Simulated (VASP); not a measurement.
# LiSb3 (Pm-3m) in VASP: single point with PBE+D3(BJ)

Aim: the single point of LiSb3 with PBE+D3(BJ).

All numbers are computed with VASP 6.6.1; they aren't measurements. Logs are shortened: lines on timing, memory, paths and dates and some standing lists are left out, and cuts for length are marked.

## 1. The cell of the first run

The structure is cubic, space group Pm-3m (No. 221). Conventional cell: a = 4.681 Å, b = 4.681 Å, c = 4.681 Å, α = 90.00°, β = 90.00°, γ = 90.00°. Li (site symmetry m-3m) has 12 Sb at 3.31 Å within 4.4 Å. Sb (site symmetry 4/mmm) has 4 Li at 3.31 Å and 8 Sb at 3.31 Å within 4.4 Å.

## 2. Single point, PBE+D3(BJ)

Contents of INCAR:

```
PREC     = Accurate       # precision mode
ENCUT    = 750            # plane-wave cutoff, eV
EDIFF    = 1E-6           # SCF threshold, eV
ISMEAR   = 0              # smearing method
SIGMA    = 0.1            # smearing width, eV
LREAL    = F              # projectors in reciprocal space
LASPH    = T              # aspherical terms in the spheres
NELM     = 120            # most SCF steps
ALGO     = Normal         # electronic algorithm
ISIF     = 2              # what is computed and relaxed
LWAVE    = F              # write WAVECAR
LCHARG   = F              # write CHGCAR
GGA      = PE             # functional
IVDW     = 12             # dispersion correction
NBANDS   = 17             # bands
GGA_COMPAT= F
```

Contents of KPOINTS:

```
regular mesh
0
Gamma
  4 4 4
```

Contents of POSCAR:

```
LiSb3
1.0
    4.6810210000      0.0000000000      0.0000000000
    0.0000000000      4.6810210000      0.0000000000
    0.0000000000      0.0000000000      4.6810210000
Li Sb
1 3
Direct
    0.0000000000      0.0000000000      0.0000000000
    0.5000000000      0.0000000000      0.5000000000
    0.0000000000      0.5000000000      0.5000000000
    0.5000000000      0.5000000000      0.0000000000
```

Potentials or basis: VASP PAW PBE potentials, release 64 (Li_sv, Sb).

Launch:

```bash
$ cat potpaw_PBE.64/Li_sv/POTCAR potpaw_PBE.64/Sb/POTCAR > POTCAR
$ mpirun -np 1 vasp_std > vasp.out
```

OUTCAR:

```text
PREC = Accurate
   ENCUT = 750
   EDIFF = 1E-6
   ISMEAR = 0
   LREAL = F
   LASPH = T
   NELM = 120
   ISIF = 2
   GGA = PE
   IVDW = 12
 IVDW          = 12

 ion  position               nearest neighbor table
   1  0.000  0.000  0.000-
   2  0.500  0.000  0.500-   3 3.31   4 3.31   4 3.31   3 3.31   4 3.31   4 3.31   3 3.31   3 3.31

   3  0.000  0.500  0.500-   2 3.31   4 3.31   4 3.31   2 3.31   2 3.31   4 3.31   4 3.31   2 3.31

   4  0.500  0.500  0.000-   2 3.31   3 3.31   2 3.31   3 3.31   2 3.31   2 3.31   3 3.31   3 3.31

  LATTYP: Found a simple cubic cell.
 ALAT       =     4.6810210000

  Lattice vectors:

 A1 = (   4.6810210000,   0.0000000000,   0.0000000000)
 A2 = (   0.0000000000,   4.6810210000,   0.0000000000)
 A3 = (   0.0000000000,   0.0000000000,   4.6810210000)

Analysis of symmetry for initial positions (statically):
=====================================================================
 Subroutine PRICEL returns:
 Original cell was already a primitive cell.

 Routine SETGRP: Setting up the symmetry group for a
 simple cubic supercell.

 Subroutine GETGRP returns: Found 48 space group operations
 (whereof 48 operations were pure point group operations)
 out of a pool of 48 trial point group operations.

The static configuration has the point symmetry O_h .

Analysis of symmetry for dynamics (positions and initial velocities):
=====================================================================
 Subroutine PRICEL returns:
 Original cell was already a primitive cell.

 Routine SETGRP: Setting up the symmetry group for a
 simple cubic supercell.

 Subroutine GETGRP returns: Found 48 space group operations
 (whereof 48 operations were pure point group operations)
 out of a pool of 48 trial point group operations.

The dynamic configuration has the point symmetry O_h .

 Subroutine INISYM returns: Found 48 space group operations
 (whereof 48 operations are pure point group operations),
 and found     1 'primitive' translations

----------------------------------------------------------------------------------------

                                     Primitive cell

  volume of cell :     102.5703

  direct lattice vectors                    reciprocal lattice vectors
     4.681021000  0.000000000  0.000000000     0.213628608  0.000000000  0.000000000
     0.000000000  4.681021000  0.000000000     0.000000000  0.213628608  0.000000000
     0.000000000  0.000000000  4.681021000     0.000000000  0.000000000  0.213628608

  length of vectors
     4.681021000  4.681021000  4.681021000     0.213628608  0.213628608  0.213628608

  position of ions in fractional coordinates (direct lattice)
     0.000000000  0.000000000  0.000000000
     0.500000000  0.000000000  0.500000000
     0.000000000  0.500000000  0.500000000
     0.500000000  0.500000000  0.000000000

  ion indices of the primitive-cell ions
   primitive index   ion index
                 1           1
                 2           2
                 3           3
                 4           4

----------------------------------------------------------------------------------------

 KPOINTS: regular mesh

Automatic generation of k-mesh.
 Grid dimensions read from file:
 generate k-points for:    4    4    4

 Generating k-lattice:

  Cartesian coordinates                     Fractional coordinates (reciprocal lattice)
     0.053407152  0.000000000  0.000000000     0.250000000  0.000000000  0.000000000
     0.000000000  0.053407152  0.000000000     0.000000000  0.250000000  0.000000000
     0.000000000  0.000000000  0.053407152     0.000000000  0.000000000  0.250000000

  Length of vectors
     0.053407152  0.053407152  0.053407152

  Shift w.r.t. Gamma in fractional coordinates (k-lattice)
     0.000000000  0.000000000  0.000000000

 Subroutine IBZKPT returns following result:
 ===========================================

 Found     10 irreducible k-points:

 Following reciprocal coordinates:
            Coordinates               Weight
  0.000000  0.000000  0.000000      1.000000
  0.250000  0.000000  0.000000      6.000000
  0.500000  0.000000  0.000000      3.000000
  0.250000  0.250000  0.000000     12.000000
  0.500000  0.250000  0.000000     12.000000
  0.500000  0.500000  0.000000      3.000000
  0.250000  0.250000  0.250000      8.000000
  0.500000  0.250000  0.250000     12.000000
  0.500000  0.500000  0.250000      6.000000
  0.500000  0.500000  0.500000      1.000000
   k-points           NKPTS =     10   k-points in BZ     NKDIM =     10   number of bands    NBANDS=     17
   number of dos      NEDOS =    301   number of ions     NIONS =      4
   total plane-waves  NPLWV =  74088
   dimension x,y,z NGX =    42 NGY =   42 NGZ =   42
   dimension x,y,z NGXF=    84 NGYF=   84 NGZF=   84
   ions per type =               1   3
   NGX,Y,Z   is equivalent  to a cutoff of  14.92, 14.92, 14.92 a.u.
   NGXF,Y,Z  is equivalent  to a cutoff of  29.83, 29.83, 29.83 a.u.
 SYSTEM =  unknown system
   PREC   = accura    normal or accurate (medium, high low for compatibility)
   ISTART =      0    job   : 0-new  1-cont  2-samecut
   ICHARG =      2    charge: 1-file 2-atom 10-const
   ISPIN  =      1    spin polarized calculation?
   LNONCOLLINEAR =      F non collinear calculations
   LSORBIT =      F    spin-orbit coupling
   LASPH  =      T    aspherical Exc in radial PAW
   ENCUT  =  750.0 eV  55.12 Ry    7.42 a.u.  10.45 10.45 10.45*2*pi/ulx,y,z
   NELM   =    120;   NELMIN=  2; NELMDL= -5     # of ELM steps
   EDIFF  = 0.1E-05   stopping-criterion for ELM
   LREAL  =      F    real-space projection
   EDIFFG = 0.1E-04   stopping-criterion for IOM
   NSW    =      0    number of steps for IOM
   IBRION =     -1    ionic relax: 0-MD 1-quasi-New 2-CG
   NFREE  =      0    steps in history (QN), initial steepest desc. (CG)
   ISIF   =      2    stress and relaxation
   ISYM   =      2    0-nonsym 1-usesym 2-fastsym
   POTIM  = 0.5000    time-step for ionic-motion
   TEBEG  =    0.0;   TEEND  =   0.0 temperature during run
   PSTRESS=    0.0 pullay stress
   NELECT =      18.0000    total number of electrons
   NUPDOWN=      -1.0000    fix difference up-down
   EMIN   =  10.00;   EMAX   =-10.00  energy-range for DOS
   EFERMI =   0.00;   METHOD = LEGACY
   ISMEAR =     0;   SIGMA  =   0.10  broadening in eV -4-tet -1-fermi 0-gaus
   EFERMI_NEDOS =   21; number of points for ismear=-14 and -15
   IALGO  =     38    algorithm
   IMIX   =      4    mixing-type and parameters
     AMIX     =   0.40;   BMIX     =  1.00
     AMIX_MAG =   1.60;   BMIX_MAG =  1.00
  volume/ion in A,a.u.               =      25.64       173.04
  Fermi-wavevector in a.u.,A,eV,Ry     =   0.916555  1.732037 11.429882  0.840073
  Thomas-Fermi vector in A             =   2.041423
   LORBIT       =      0    0 simple, 1 ext, 2 COOP (PROOUT), +10 PAW based schemes
   GGA     = PE    functional components
   LHFCALC =     F    Hartree Fock is set to
   AEXX    =    0.0000 exact exchange contribution
   IVDW    =    12    specifies the selected vdW correction
   LEPSILON=     F    determine dielectric tensor
   LRPA    =     F    only Hartree local field effects (RPA)
 non-spin polarized calculation
 Gauss-broadening in eV      SIGMA  =   0.10
  energy-cutoff  :      750.00
  volume of cell :      102.57
 maximum number of plane-waves:      4828
 NGX is ok and might be reduce to    42

 number of electron      17.9999994 magnetization

 Free energy of the ion-electron system (eV)
  ---------------------------------------------------
  ext. energy  EPLUGINS =         0.00000000
  ---------------------------------------------------
  free energy    TOTEN  =       -14.42285685 eV

  energy without entropy =      -14.40595580  energy(sigma->0) =      -14.41440633

 E-fermi :   6.7369     XC(G=0):  -9.4953

 val. band max:        6.7032178244   @ k =   0.2500   0.0000   0.0000
 cond. band min:       6.8754203671   @ k =   0.5000   0.2500   0.2500
 fundamental gap:      0.1722025426
 Fermi energy:         6.7368965495

 k-point     1 :       0.0000    0.0000    0.0000
  band No.  band energies     occupation
      1     -40.5730      2.00000
      2      -5.3726      2.00000
      3      -0.3904      2.00000
      4      -0.3904      2.00000
      5       2.6987      2.00000
      6       2.6987      2.00000
[... 9 lines left out ...]
     16      12.1876      0.00000
     17      12.3523      0.00000

 k-point     2 :       0.2500    0.0000    0.0000
  band No.  band energies     occupation
      1     -40.5730      2.00000
      2      -5.0099      2.00000
      3      -1.7544      2.00000
      4      -0.2765      2.00000
      5       3.1038      2.00000
      6       3.1038      2.00000
[... 9 lines left out ...]
     16      12.6827      0.00000
     17      13.5764      0.00000

 k-point     3 :       0.5000    0.0000    0.0000
  band No.  band energies     occupation
      1     -40.5730      2.00000
      2      -4.3289      2.00000
      3      -3.0600      2.00000
      4      -0.1510      2.00000
      5       3.8362      2.00000
      6       3.8362      2.00000
[... 9 lines left out ...]
     16      12.5972      0.00000
     17      12.5972      0.00000

 k-point     4 :       0.2500    0.2500    0.0000
  band No.  band energies     occupation
      1     -40.5730      2.00000
      2      -4.6442      2.00000
      3      -1.8544      2.00000
      4      -1.1223      2.00000
      5       3.0538      2.00000
      6       3.5179      2.00000
[... 9 lines left out ...]
     16      12.2461      0.00000
     17      13.3735      0.00000
[... 63 lines left out ...]
      1     -40.5729      2.00000
      2      -3.5578      2.00000
      3      -2.6707      2.00000
      4      -1.4308      2.00000
      5       2.1919      2.00000
      6       3.1258      2.00000
[... 9 lines left out ...]
     16      13.1380      0.00000
     17      13.5325      0.00000

 k-point     9 :       0.5000    0.5000    0.2500
  band No.  band energies     occupation
      1     -40.5729      2.00000
      2      -2.6168      2.00000
      3      -2.4310      2.00000
      4      -2.4310      2.00000
      5       2.0700      2.00000
      6       2.1291      2.00000
[... 9 lines left out ...]
     16      13.9250      0.00000
     17      13.9250      0.00000

 k-point    10 :       0.5000    0.5000    0.5000
  band No.  band energies     occupation
      1     -40.5729      2.00000
      2      -2.1739      2.00000
      3      -2.1739      2.00000
      4      -2.1739      2.00000
      5       0.7830      2.00000
      6       2.2581      2.00000
[... 9 lines left out ...]
     16      14.9569      0.00000
     17      14.9569      0.00000

------------------------ aborting loop because EDIFF is reached ----------------------------------------

 Edisp (eV)   -1.65507

 E8    (eV) :    -0.7536

  FORCE on cell =-STRESS in cart. coord.  units (eV):
  Direction    XX          YY          ZZ          XY          YZ          ZX
  --------------------------------------------------------------------------------------
  -------------------------------------------------------------------------------------
  Total      -1.77618    -1.77618    -1.77618     0.00000     0.00000    -0.00000
  in kB     -27.74438   -27.74438   -27.74438     0.00000     0.00000    -0.00000
  external pressure =      -27.74 kB  Pullay stress =        0.00 kB

 VOLUME and BASIS-vectors are now :
 -----------------------------------------------------------------------------
  energy-cutoff  :      750.00
  volume of cell :      102.57
      direct lattice vectors                 reciprocal lattice vectors
     4.681021000  0.000000000  0.000000000     0.213628608  0.000000000  0.000000000
     0.000000000  4.681021000  0.000000000     0.000000000  0.213628608  0.000000000
     0.000000000  0.000000000  4.681021000     0.000000000  0.000000000  0.213628608

 POSITION                                       TOTAL-FORCE (eV/Angst)
 -----------------------------------------------------------------------------------
      0.00000      0.00000      0.00000         0.000000      0.000000      0.000000
      2.34051      0.00000      2.34051         0.000000      0.000000      0.000000
      0.00000      2.34051      2.34051         0.000000      0.000000      0.000000
      2.34051      2.34051      0.00000         0.000000      0.000000      0.000000
 -----------------------------------------------------------------------------------
    total drift:                               -0.000000     -0.000000      0.000000

  FREE ENERGIE OF THE ION-ELECTRON SYSTEM (eV)
  ---------------------------------------------------
  free  energy   TOTEN  =       -16.0779294577 eV

  energy  without entropy=      -16.0610284048  energy(sigma->0) =      -16.06947893
```

It took 25 s on 1 thread of Intel Xeon 8481C, shared host; peak memory 0.26 GiB.

What came out:

* Free energy: -16.0779 eV
* Pressure: -2.8 GPa
* Band gap on the k mesh: zero (bands 9 and 10 overlap by 2.28 eV)
* Dispersion energy per atom: -0.414 eV

Caveat: spin-orbit coupling is left out, which moves the levels of the heavy elements.

The gap in the log of VASP goes by the Fermi energy; the results here count the filled bands.